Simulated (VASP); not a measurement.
# BiTe (Fm-3m) in VASP: settings compared, part 2 of 2

VASP 6.6.1.

## (4) Vibrations by perturbation theory, LDA

This run uses another cell than the first one: it holds 2 atoms, not 8.

The input, INCAR:

```
ALGO = Normal
EDIFF = 1E-8
ENCUT = 520
GGA = CA
IBRION = 8
ISIF = 2
ISMEAR = -1
LASPH = T
LCHARG = T
LREAL = F
LWAVE = F
NELM = 80
NSW = 1
PREC = Accurate
SIGMA = 0.05
```

The input, KPOINTS:

```
k-points
0
Gamma
  5 5 5
```

The input, POSCAR:

```
BiTe
1.0
    0.0000000000      3.2350000000      3.2350000000
    3.2350000000      0.0000000000      3.2350000000
    3.2350000000      3.2350000000      0.0000000000
Bi Te
1 1
Direct
    0.0000000000      0.0000000000      0.0000000000
    0.5000000000      0.5000000000      0.5000000000
```

Potentials or basis: VASP PAW LDA potentials, release 64 (Bi_d, Te).

Command:

```console
> cat potpaw_LDA.64/Bi_d/POTCAR potpaw_LDA.64/Te/POTCAR > POTCAR
> mpirun -np 1 vasp_std > vasp.out
```

OUTCAR:

```text
EDIFF = 1E-8
   ENCUT = 520
   GGA = CA
   IBRION = 8
   ISIF = 2
   ISMEAR = -1
   LASPH = T
   LREAL = F
   NELM = 80
   NSW = 1
   PREC = Accurate

 ion  position               nearest neighbor table
   1  0.000  0.000  0.000-   2 3.23   2 3.23   2 3.23   2 3.23   2 3.23   2 3.23
   2  0.500  0.500  0.500-   1 3.23   1 3.23   1 3.23   1 3.23   1 3.23   1 3.23

  LATTYP: Found a face centered cubic cell.
 ALAT       =     6.4700000000

  Lattice vectors:

 A1 = (   0.0000000000,   3.2350000000,   3.2350000000)
 A2 = (   3.2350000000,   0.0000000000,   3.2350000000)
 A3 = (   3.2350000000,   3.2350000000,   0.0000000000)

Analysis of symmetry for initial positions (statically):
=====================================================================
 Subroutine PRICEL returns:
 Original cell was already a primitive cell.

 Routine SETGRP: Setting up the symmetry group for a
 face centered cubic supercell.

 Subroutine GETGRP returns: Found 48 space group operations
 (whereof 48 operations were pure point group operations)
 out of a pool of 48 trial point group operations.

The static configuration has the point symmetry O_h .

Analysis of symmetry for dynamics (positions and initial velocities):
=====================================================================
 Subroutine PRICEL returns:
 Original cell was already a primitive cell.

 Routine SETGRP: Setting up the symmetry group for a
 face centered cubic supercell.

 Subroutine GETGRP returns: Found 48 space group operations
 (whereof 48 operations were pure point group operations)
[... 338 lines left out ...]
    total drift:                               -0.000000      0.000000      0.000000

  FREE ENERGIE OF THE ION-ELECTRON SYSTEM (eV)
  ---------------------------------------------------
  free  energy   TOTEN  =        -8.4963953334 eV

  energy  without entropy=       -8.4813811591  energy(sigma->0) =       -8.48888825

[... ionic steps 2 to 3 ...]

--------------------------------------- Ionic step        4  -------------------------------------------

------------------------ aborting loop because EDIFF is reached ----------------------------------------

[... ionic steps 5 to 6 ...]

--------------------------------------- Ionic step        7  -------------------------------------------

 Free energy of the ion-electron system (eV)
  ---------------------------------------------------
  ---------------------------------------------------
  free energy    TOTEN  =        -0.04743425 eV

  energy without entropy =       -0.04743425

------------------------ aborting loop because EDIFF is reached ----------------------------------------

 INTERNAL STRAIN TENSOR  FOR ION    2  DIRECTION 1   (eV/Angst):
 -----------------------------------------------------------------------------
     0.02071  0.00000 -0.00000
    -0.00000 -0.00480  0.00000
     0.00000  0.00000 -0.00480

 INTERNAL STRAIN TENSOR FOR ION    2 for displacements in x,y,z  (eV/Angst):
          X           Y           Z          XY          YZ          ZX
  --------------------------------------------------------------------------------
  x     0.00000     0.00000     0.00000     0.00000     0.00000     0.00000
  y     0.00000     0.00000     0.00000     0.00000     0.00000     0.00000
  z     0.00000     0.00000     0.00000     0.00000     0.00000     0.00000

 SECOND DERIVATIVES (NOT SYMMETRIZED)
 ------------------------------------
               1X          1Y          1Z          2X          2Y          2Z
  1X    -3.113563    0.000000    0.000000    3.113563    0.000000    0.000000
  1Y     0.000000   -3.113563    0.000000    0.000000    3.113563    0.000000
  1Z     0.000000    0.000000   -3.113563    0.000000    0.000000    3.113563
  2X     3.110573    0.000000    0.000000   -3.110573    0.000000    0.000000
  2Y     0.000000    3.110573    0.000000    0.000000   -3.110573    0.000000
  2Z     0.000000    0.000000    3.110573    0.000000    0.000000   -3.110573

 Eigenvectors and eigenvalues of the dynamical matrix
 ----------------------------------------------------

   1 f  =    3.098250 THz    19.466881 2PiTHz  103.346505 cm-1    12.813328 meV
             X         Y         Z           dx          dy          dz
      0.000000  0.000000  0.000000     0.000000    0.615901   -0.000000
      3.235000  3.235000  3.235000    -0.000000   -0.787824    0.000000
[... 21 lines left out ...]
   6 f/i=    0.000722 THz     0.004537 2PiTHz    0.024088 cm-1     0.002987 meV
             X         Y         Z           dx          dy          dz
      0.000000  0.000000  0.000000     0.015876    0.756249   -0.220231
      3.235000  3.235000  3.235000     0.012411    0.591216   -0.172171

--------------------------------------------------------------------------------------------------------

 ELASTIC MODULI CONTR FROM IONIC RELAXATION (kBar)
 Direction    XX          YY          ZZ          XY          YZ          ZX
 --------------------------------------------------------------------------------
 XX           0.0000      0.0000      0.0000      0.0000      0.0000      0.0000
 YY           0.0000      0.0000      0.0000      0.0000      0.0000      0.0000
 ZZ           0.0000      0.0000      0.0000      0.0000      0.0000      0.0000
 XY           0.0000      0.0000      0.0000      0.0000      0.0000      0.0000
 YZ           0.0000      0.0000      0.0000      0.0000      0.0000      0.0000
 ZX           0.0000      0.0000      0.0000      0.0000      0.0000      0.0000
 --------------------------------------------------------------------------------
```

It took 37 s on 1 thread of Intel Xeon 6975P-C (Granite Rapids), shared host; peak memory 0.23 GiB.

Results:

| Item | Value |
| --- | --- |
| Highest phonon frequency at Γ, LO-TO splitting left out | 103 cm⁻¹ |

Phonon frequencies in cm⁻¹ (negative: imaginary):
```
              q point        frequencies
(0.000, 0.000, 0.000)  0 0 0 103 103 103
```

Caveat: the cell wasn't relaxed at this level first, which shifts response properties; spin-orbit coupling is left out, which moves the levels of the heavy elements.

## (5) Elastic constants, LDA

This run uses another cell than the first one: it holds 2 atoms, not 8.

The input, INCAR:

```
SYSTEM = BiTe
ALGO = Normal
EDIFF = 1E-8
ENCUT = 600
GGA = CA
IBRION = 6
ISIF = 3
ISMEAR = -1
LASPH = .True.
LCHARG = .False.
LREAL = .False.
LWAVE = .False.
NBANDS = 18
NELM = 80
NFREE = 2
NSW = 1
POTIM = 0.015
PREC = Accurate
SIGMA = 0.05
```

The input, KPOINTS:

```
k-points
0
Gamma
  5 5 5
  0 0 0
```

POSCAR is that of step 4.

Command:

```console
> cat potpaw_LDA.64/Bi_d/POTCAR potpaw_LDA.64/Te/POTCAR > POTCAR
> mpirun -np 1 vasp_std > vasp.out
```

It took 4.1 min on 1 thread of Intel Xeon 6975P-C (Granite Rapids), shared host; peak memory 0.26 GiB.

It converged, with:

| Item | Value |
| --- | --- |
| Elastic constants C11, C12, C44 | 87, 25, 6 GPa |
| Voigt bulk modulus | 46 GPa |
| Highest phonon frequency at Γ, LO-TO splitting left out | 103 cm⁻¹ |

Phonon frequencies in cm⁻¹ (negative: imaginary):
```csv
q point,frequencies
"(0.000, 0.000, 0.000)",0 0 0 103 103 103
```

Elastic tensor in Voigt notation (GPa, in the Cartesian axes of the cell as first typed):
```
87 25 25  0  0  0
25 87 25  0  0  0
25 25 87  0  0  0
 0  0  0  6  0  0
 0  0  0  0  6  0
 0  0  0  0  0  6
```

Clamped-ion elastic tensor (GPa):
```
87 25 25  0  0  0
25 87 25  0  0  0
25 25 87  0  0  0
 0  0  0  6  0  0
 0  0  0  0  6  0
 0  0  0  0  0  6
```

On the elastic constants: the cell is under a tension of 2.8 GPa (a pressure of −2.8 GPa), the mean of the first three numbers on the first "in kB" line of OUTCAR. By convention, VASP's IBRION = 6 tables give the curvature of the energy in logarithmic strain, while the moduli and stability follow from the slopes of stress against strain. In a stressed cell the two differ by the pressure in the nine constants of the upper-left block (C11, C12, …, C33). So 2.8 GPa was taken from those nine, and the others, such as C44, are unchanged. That makes C11 87 GPa in place of 89, and the Voigt bulk modulus 46 GPa in place of 48.

Caveat: the cell is under stress, which shifts elastic constants; spin-orbit coupling is left out, which moves the levels of the heavy elements.

## (6) Vibrations by perturbation theory, PBEsol

This run uses another cell than the first one: it holds 2 atoms, not 8.

The input, INCAR:

```
SYSTEM = BiTe
PREC = Accurate ; ENCUT = 500
EDIFF = 1E-8 ; ISMEAR = -1
SIGMA = 0.05 ; LREAL = .FALSE.
LASPH = .TRUE. ; NELM = 120
ALGO = Normal ; ISIF = 2
LWAVE = .FALSE. ; LCHARG = .TRUE.
GGA = PS ; NBANDS = 18
IBRION = 8 ; NSW = 1
GGA_COMPAT = .FALSE.
```

The input, KPOINTS:

```
regular mesh
0
G
  7 7 7
  0 0 0
```

POSCAR is that of step 5.

Potentials or basis: VASP PAW PBE potentials, release 64 (Bi_d, Te).

Command:

```console
> cat potpaw_PBE.64/Bi_d/POTCAR potpaw_PBE.64/Te/POTCAR > POTCAR
> mpirun -np 1 vasp_std > vasp.out
```

OUTCAR:

```text
SYSTEM = BiTe
   PREC = Accurate
   ENCUT = 500
   EDIFF = 1E-8
   ISMEAR = -1
   LREAL = .FALSE.
   LASPH = .TRUE.
   NELM = 120
   ISIF = 2
   GGA = PS
   IBRION = 8
   NSW = 1

 ion  position               nearest neighbor table
   1  0.000  0.000  0.000-   2 3.23   2 3.23   2 3.23   2 3.23   2 3.23   2 3.23
   2  0.500  0.500  0.500-   1 3.23   1 3.23   1 3.23   1 3.23   1 3.23   1 3.23

  LATTYP: Found a face centered cubic cell.
 ALAT       =     6.4700000000

  Lattice vectors:

 A1 = (   0.0000000000,   3.2350000000,   3.2350000000)
 A2 = (   3.2350000000,   0.0000000000,   3.2350000000)
 A3 = (   3.2350000000,   3.2350000000,   0.0000000000)

Analysis of symmetry for initial positions (statically):
=====================================================================
 Subroutine PRICEL returns:
 Original cell was already a primitive cell.

 Routine SETGRP: Setting up the symmetry group for a
 face centered cubic supercell.

 Subroutine GETGRP returns: Found 48 space group operations
 (whereof 48 operations were pure point group operations)
 out of a pool of 48 trial point group operations.

The static configuration has the point symmetry O_h .

Analysis of symmetry for dynamics (positions and initial velocities):
=====================================================================
 Subroutine PRICEL returns:
 Original cell was already a primitive cell.

 Routine SETGRP: Setting up the symmetry group for a
 face centered cubic supercell.

 Subroutine GETGRP returns: Found 48 space group operations
[... 599 lines left out ...]
    total drift:                               -0.000000      0.000000      0.000000

  FREE ENERGIE OF THE ION-ELECTRON SYSTEM (eV)
  ---------------------------------------------------
  free  energy   TOTEN  =        -7.9591017809 eV

  energy  without entropy=       -7.9376739411  energy(sigma->0) =       -7.94838786

[... ionic steps 2 to 3 ...]

--------------------------------------- Ionic step        4  -------------------------------------------

------------------------ aborting loop because EDIFF is reached ----------------------------------------

[... ionic steps 5 to 6 ...]

--------------------------------------- Ionic step        7  -------------------------------------------

 Free energy of the ion-electron system (eV)
  ---------------------------------------------------
  ---------------------------------------------------
  free energy    TOTEN  =        -0.04659556 eV

  energy without entropy =       -0.04659556

------------------------ aborting loop because EDIFF is reached ----------------------------------------

 INTERNAL STRAIN TENSOR  FOR ION    2  DIRECTION 1   (eV/Angst):
 -----------------------------------------------------------------------------
    -0.03512 -0.00000  0.00000
    -0.00000  0.02265  0.00000
    -0.00000  0.00000  0.02265

 INTERNAL STRAIN TENSOR FOR ION    2 for displacements in x,y,z  (eV/Angst):
          X           Y           Z          XY          YZ          ZX
  --------------------------------------------------------------------------------
  x     0.00000     0.00000     0.00000     0.00000     0.00000     0.00000
  y     0.00000     0.00000     0.00000     0.00000     0.00000     0.00000
  z     0.00000     0.00000     0.00000     0.00000     0.00000     0.00000

 SECOND DERIVATIVES (NOT SYMMETRIZED)
 ------------------------------------
               1X          1Y          1Z          2X          2Y          2Z
  1X    -2.706786    0.000000    0.000000    2.706786    0.000000    0.000000
  1Y     0.000000   -2.706786    0.000000    0.000000    2.706786    0.000000
  1Z     0.000000    0.000000   -2.706786    0.000000    0.000000    2.706786
  2X     2.704632    0.000000    0.000000   -2.704632    0.000000    0.000000
  2Y     0.000000    2.704632    0.000000    0.000000   -2.704632    0.000000
  2Z     0.000000    0.000000    2.704632    0.000000    0.000000   -2.704632

 Eigenvectors and eigenvalues of the dynamical matrix
 ----------------------------------------------------

   1 f  =    2.888929 THz    18.151675 2PiTHz   96.364290 cm-1    11.947644 meV
             X         Y         Z           dx          dy          dz
      0.000000  0.000000  0.000000     0.000000    0.615869    0.000000
      3.235000  3.235000  3.235000     0.000000   -0.787848    0.000000
[... 21 lines left out ...]
   6 f/i=    0.000558 THz     0.003506 2PiTHz    0.018615 cm-1     0.002308 meV
             X         Y         Z           dx          dy          dz
      0.000000  0.000000  0.000000     0.000000    0.000000    0.787848
      3.235000  3.235000  3.235000     0.000000    0.000000    0.615869

--------------------------------------------------------------------------------------------------------

 ELASTIC MODULI CONTR FROM IONIC RELAXATION (kBar)
 Direction    XX          YY          ZZ          XY          YZ          ZX
 --------------------------------------------------------------------------------
 XX           0.0000      0.0000      0.0000      0.0000      0.0000      0.0000
 YY           0.0000      0.0000      0.0000      0.0000      0.0000      0.0000
 ZZ           0.0000      0.0000      0.0000      0.0000      0.0000      0.0000
 XY           0.0000      0.0000      0.0000      0.0000      0.0000      0.0000
 YZ           0.0000      0.0000      0.0000      0.0000      0.0000      0.0000
 ZX           0.0000      0.0000      0.0000      0.0000      0.0000      0.0000
 --------------------------------------------------------------------------------
```

It took 5.1 min on 1 thread of AMD EPYC 7R43 (Zen 3), shared host; peak memory 0.27 GiB.

What came out:

```yaml
Highest_phonon_frequency_at_Γ_LO-TO_splitting_left_out: 96 cm⁻¹
```

Phonon frequencies in cm⁻¹ (negative: imaginary):
```
              q point     frequencies
(0.000, 0.000, 0.000)  0 0 0 96 96 96
```

Caveat: the cell wasn't relaxed at this level first, which shifts response properties; the PAW data sets were made with another functional, which shifts forces and pressure a little; spin-orbit coupling is left out, which moves the levels of the heavy elements.
